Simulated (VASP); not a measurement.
Wanted: the native input for a VASP 6.6.1 run.

| Item | Value |
| --- | --- |
| Task | single point |
| Functional | PBE |
| Potentials or basis | VASP PAW PBE potentials, release 64 (Si, W_sv) |
| Cutoff | 500 eV |
| k mesh | 5 × 5 × 6 |
| Occupations | gaussian, width 0.2 eV |
| Spin | no spin polarisation |
| Dipole correction | no |
| Further INCAR settings | ALGO = Normal; EDIFF = 1e-06; NBANDS = 23 |

The structure of SiW2 lies in POSCAR:

```
SiW2
1.0
    3.6322538055      0.0000000000      0.0000000000
    0.0000000000      3.6322538055      0.0000000000
    0.0000000000      0.0000000000      4.7939465682
Si W
1 2
Direct
    0.5000000000      0.5000000000      0.0000000000
    0.5000000000      0.5000000000      0.5000000000
    0.0000000000      0.0000000000      0.5000000000
```

The cell was generated, and may not be a known phase.

These files were run (other wordings do the same):

INCAR

```
PREC = Accurate
ENCUT = 500
EDIFF = 1E-6
ISMEAR = 0
SIGMA = 0.2
LREAL = F
LASPH = T
NELM = 120
ALGO = Normal
ISIF = 2
LWAVE = F
LCHARG = F
GGA = PE
NBANDS = 23
GGA_COMPAT = F
```

KPOINTS

```
regular mesh
0
Gamma
  5 5 6
```

Potentials or basis: VASP PAW PBE potentials, release 64 (Si, W_sv).

Run with:

```sh
$ cat potpaw_PBE.64/Si/POTCAR potpaw_PBE.64/W_sv/POTCAR > POTCAR
$ mpirun -np 1 vasp_std > vasp.out
```

It gave:

* Pressure: 0.3 GPa
* Band gap on the k mesh: zero (bands 16 and 17 overlap by 1.24 eV)

Caveat: spin-orbit coupling is left out, which moves the levels of the heavy elements.

Run time: 36 s on 1 thread of Intel Xeon 8481C, with other jobs on the host, peak memory 0.18 GiB.
